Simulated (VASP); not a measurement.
# FeO (Fm-3m) in VASP: single point with LDA

Aim: the single point of FeO with LDA.

All numbers are computed with VASP 6.6.1; they aren't measurements. Logs are shortened: lines on timing, memory, paths and dates and some standing lists are left out, and cuts for length are marked.

### 1 The cell of the first run

The structure is cubic, space group Fm-3m (No. 225). Conventional cell: a = 3.964 Å, b = 3.964 Å, c = 3.964 Å, α = 90.00°, β = 90.00°, γ = 90.00°. Fe (site symmetry m-3m) has 6 O at 1.98 Å within 2.6 Å. Within 2.6 Å of O (site symmetry m-3m) lie 6 Fe at 1.98 Å.

### 2 Single point, LDA

File INCAR:

```
SYSTEM = FeO
PREC = Accurate
ENCUT = 700
EDIFF = 1E-6
ISMEAR = -1
SIGMA = 0.1
LREAL = .FALSE.
LASPH = .TRUE.
NELM = 120
ALGO = Normal
ISIF = 2
LWAVE = .FALSE.
LCHARG = .TRUE.
GGA = CA
LELF = .TRUE.
LVHAR = .TRUE.
NBANDS = 18
GGA_COMPAT = .FALSE.
```

File KPOINTS:

```
Automatic mesh
0
G
  8 8 8
  0 0 0
```

File POSCAR:

```
FeO
1.0
    0.0000000000      1.9822290000      1.9822290000
    1.9822290000      0.0000000000      1.9822290000
    1.9822290000      1.9822290000      0.0000000000
Fe O
1 1
Direct
    0.0000000000      0.0000000000      0.0000000000
    0.5000000000      0.5000000000      0.5000000000
```

Potentials or basis: VASP PAW LDA potentials, release 64 (Fe_sv, O).

Command:

```bash
$ cat potpaw_LDA.64/Fe_sv/POTCAR potpaw_LDA.64/O/POTCAR > POTCAR
$ mpirun -np 1 vasp_std > vasp.out
```

OUTCAR:

```text
SYSTEM = FeO
   PREC = Accurate
   ENCUT = 700
   EDIFF = 1E-6
   ISMEAR = -1
   LREAL = .FALSE.
   LASPH = .TRUE.
   NELM = 120
   ISIF = 2
   GGA = CA

 ion  position               nearest neighbor table
   1  0.000  0.000  0.000-   2 1.98   2 1.98   2 1.98   2 1.98   2 1.98   2 1.98
   2  0.500  0.500  0.500-   1 1.98   1 1.98   1 1.98   1 1.98   1 1.98   1 1.98

  LATTYP: Found a face centered cubic cell.
 ALAT       =     3.9644580000

  Lattice vectors:

 A1 = (   0.0000000000,   1.9822290000,   1.9822290000)
 A2 = (   1.9822290000,   0.0000000000,   1.9822290000)
 A3 = (   1.9822290000,   1.9822290000,   0.0000000000)

Analysis of symmetry for initial positions (statically):
=====================================================================
 Subroutine PRICEL returns:
 Original cell was already a primitive cell.

 Routine SETGRP: Setting up the symmetry group for a
 face centered cubic supercell.

 Subroutine GETGRP returns: Found 48 space group operations
 (whereof 48 operations were pure point group operations)
 out of a pool of 48 trial point group operations.

The static configuration has the point symmetry O_h .

Analysis of symmetry for dynamics (positions and initial velocities):
=====================================================================
 Subroutine PRICEL returns:
 Original cell was already a primitive cell.

 Routine SETGRP: Setting up the symmetry group for a
 face centered cubic supercell.

 Subroutine GETGRP returns: Found 48 space group operations
 (whereof 48 operations were pure point group operations)
 out of a pool of 48 trial point group operations.

The dynamic configuration has the point symmetry O_h .

 Subroutine INISYM returns: Found 48 space group operations
 (whereof 48 operations are pure point group operations),
 and found     1 'primitive' translations

----------------------------------------------------------------------------------------

                                     Primitive cell

  volume of cell :      15.5773

  direct lattice vectors                    reciprocal lattice vectors
     0.000000000  1.982229000  1.982229000    -0.252241290  0.252241290  0.252241290
     1.982229000  0.000000000  1.982229000     0.252241290 -0.252241290  0.252241290
     1.982229000  1.982229000  0.000000000     0.252241290  0.252241290 -0.252241290

  length of vectors
     2.803295136  2.803295136  2.803295136     0.436894730  0.436894730  0.436894730

  position of ions in fractional coordinates (direct lattice)
     0.000000000  0.000000000  0.000000000
[... 77 lines left out ...]
   NELM   =    120;   NELMIN=  2; NELMDL= -5     # of ELM steps
   EDIFF  = 0.1E-05   stopping-criterion for ELM
   LREAL  =      F    real-space projection
   EDIFFG = 0.1E-04   stopping-criterion for IOM
   NSW    =      0    number of steps for IOM
   IBRION =     -1    ionic relax: 0-MD 1-quasi-New 2-CG
   NFREE  =      0    steps in history (QN), initial steepest desc. (CG)
   ISIF   =      2    stress and relaxation
   ISYM   =      2    0-nonsym 1-usesym 2-fastsym
   POTIM  = 0.5000    time-step for ionic-motion
   TEBEG  =    0.0;   TEEND  =   0.0 temperature during run
   PSTRESS=    0.0 pullay stress
   NELECT =      22.0000    total number of electrons
   NUPDOWN=      -1.0000    fix difference up-down
   EMIN   =  10.00;   EMAX   =-10.00  energy-range for DOS
   EFERMI =   0.00;   METHOD = LEGACY
   ISMEAR =    -1;   SIGMA  =   0.10  broadening in eV -4-tet -1-fermi 0-gaus
   EFERMI_NEDOS =   21; number of points for ismear=-14 and -15
   IALGO  =     38    algorithm
   IMIX   =      4    mixing-type and parameters
     AMIX     =   0.40;   BMIX     =  1.00
     AMIX_MAG =   1.60;   BMIX_MAG =  1.00
  volume/ion in A,a.u.               =       7.79        52.56
  Fermi-wavevector in a.u.,A,eV,Ry     =   1.836758  3.470969 45.901694  3.373679
  Thomas-Fermi vector in A             =   2.889880
   LORBIT       =      0    0 simple, 1 ext, 2 COOP (PROOUT), +10 PAW based schemes
   GGA     = CA    functional components
   LHFCALC =     F    Hartree Fock is set to
   AEXX    =    0.0000 exact exchange contribution
   IVDW    =     0    specifies the selected vdW correction
   LEPSILON=     F    determine dielectric tensor
   LRPA    =     F    only Hartree local field effects (RPA)
 non-spin polarized calculation
  energy-cutoff  :      700.00
  volume of cell :       15.58
 maximum number of plane-waves:       670
   NGX = 13   NGY = 13   NGZ = 13

 number of electron      21.9999990 magnetization

 Free energy of the ion-electron system (eV)
  ---------------------------------------------------
  ext. energy  EPLUGINS =         0.00000000
  ---------------------------------------------------
  free energy    TOTEN  =       -16.08271611 eV

  energy without entropy =      -15.94210723  energy(sigma->0) =      -16.01241167

 E-fermi :  12.9098     XC(G=0): -14.6105

 val. band max:       12.8794795437   @ k =  -0.3750   0.3750   0.0000
 cond. band min:      12.9214897417   @ k =   0.5000   0.3750   0.1250
 fundamental gap:      0.0420101980
 Fermi energy:        12.9098362540

 k-point     1 :       0.0000    0.0000    0.0000
  band No.  band energies     occupation
      1     -73.2547      2.00000
      2     -39.8407      2.00000
      3     -39.8407      2.00000
      4     -39.8407      2.00000
      5      -9.7140      2.00000
      6       8.1143      2.00000
[... 481 lines left out ...]
      5      -7.8106      2.00000
      6       3.2434      2.00000
[... 10 lines left out ...]
     17      29.2188      0.00000
     18      36.4582      0.00000

 [... further k-points ...]

------------------------ aborting loop because EDIFF is reached ----------------------------------------

  FORCE on cell =-STRESS in cart. coord.  units (eV):
  Direction    XX          YY          ZZ          XY          YZ          ZX
  --------------------------------------------------------------------------------------
  -------------------------------------------------------------------------------------
  Total        0.4249004      0.4249004      0.4249004      0.0000000      0.0000000      0.0000000
  in kB       43.7024939     43.7024939     43.7024939      0.0000000      0.0000000      0.0000000
  external PRESSURE =      43.7024939 kB  Pullay stress =       0.0000000 kB

 VOLUME and BASIS-vectors are now :
 -----------------------------------------------------------------------------
  energy-cutoff  :      700.00
  volume of cell :       15.58
      direct lattice vectors                 reciprocal lattice vectors
     0.000000000  1.982229000  1.982229000    -0.252241290  0.252241290  0.252241290
     1.982229000  0.000000000  1.982229000     0.252241290 -0.252241290  0.252241290
     1.982229000  1.982229000  0.000000000     0.252241290  0.252241290 -0.252241290

 POSITION                                       TOTAL-FORCE (eV/Angst)
 -----------------------------------------------------------------------------------
      0.00000      0.00000      0.00000         0.000000      0.000000     -0.000000
      1.98223      1.98223      1.98223         0.000000     -0.000000      0.000000
 -----------------------------------------------------------------------------------
    total drift:                                0.000000     -0.000000     -0.000000

  FREE ENERGIE OF THE ION-ELECTRON SYSTEM (eV)
  ---------------------------------------------------
  free  energy   TOTEN  =       -16.0827161073 eV

  energy  without entropy=      -15.9421072341  energy(sigma->0) =      -16.01241167
```

OSZICAR:

```text
N       E                     dE             d eps       ncg     rms          rms(c)
DAV:   1     0.325883752887E+03    0.32588E+03   -0.15526E+04  1072   0.216E+03
DAV:   2    -0.693242936931E+00   -0.32658E+03   -0.31483E+03  1062   0.602E+02
DAV:   3    -0.178898889403E+02   -0.17197E+02   -0.16935E+02  1188   0.161E+02
DAV:   4    -0.182411728394E+02   -0.35128E+00   -0.35106E+00  1174   0.249E+01
DAV:   5    -0.182509251884E+02   -0.97523E-02   -0.97521E-02  1186   0.439E+00    0.168E+01
DAV:   6    -0.171444436518E+02    0.11065E+01   -0.16083E+01  1514   0.693E+01    0.152E+01
DAV:   7    -0.161295722806E+02    0.10149E+01   -0.46102E+00  1480   0.450E+01    0.631E+00
DAV:   8    -0.160883815654E+02    0.41191E-01   -0.24217E-01  1464   0.684E+00    0.167E+00
DAV:   9    -0.160830962734E+02    0.52853E-02   -0.18849E-02  1386   0.294E+00    0.235E-01
DAV:  10    -0.160827460656E+02    0.35021E-03   -0.16204E-03  1618   0.590E-01    0.691E-02
DAV:  11    -0.160827244944E+02    0.21571E-04   -0.11315E-04  1166   0.176E-01    0.276E-02
DAV:  12    -0.160827159895E+02    0.85050E-05   -0.14578E-05  1598   0.628E-02    0.770E-03
DAV:  13    -0.160827161073E+02   -0.11788E-06   -0.19313E-06   822   0.186E-02
   1 F= -.16082716E+02 E0= -.16012412E+02  d E =-.140609E+00
```

Wall time 9.1 s (1 thread of AMD EPYC 7R13 (Zen 3), shared host); peak memory 0.1 GiB.

What came out:

| Quantity | Value |
| --- | --- |
| Free energy | -16.0827 eV |
| Pressure | 4.4 GPa |
| Band gap on the k mesh | zero (bands 11 and 12 overlap by 1.54 eV) |

Levels at points of the mesh, in eV from the Fermi level:
| k point | band 8 | band 9 | band 10 | band 11 | band 12 | band 13 | band 14 | band 15 |
| --- | --- | --- | --- | --- | --- | --- | --- | --- |
| (0.00, 0.00, 0.00) | -4.80 | -2.03 | -2.03 | -2.03 | -1.48 | -1.48 | 2.57 | 16.63 |
| (0.50, 0.00, 0.00) | -7.57 | -0.46 | -0.46 | -0.07 | 2.35 | 2.35 | 5.44 | 11.73 |
| (0.50, 0.50, 0.00) | -6.16 | -3.88 | -0.75 | 0.06 | 0.06 | 0.34 | 8.46 | 10.84 |

Caveat: the cell stands under pressure; the run has no spin polarisation; semilocal functionals often make such compounds metallic where correlation or magnetic order opens a gap, which also shifts bond lengths.

The gap in the log of VASP goes by the Fermi energy; the results here count the filled bands.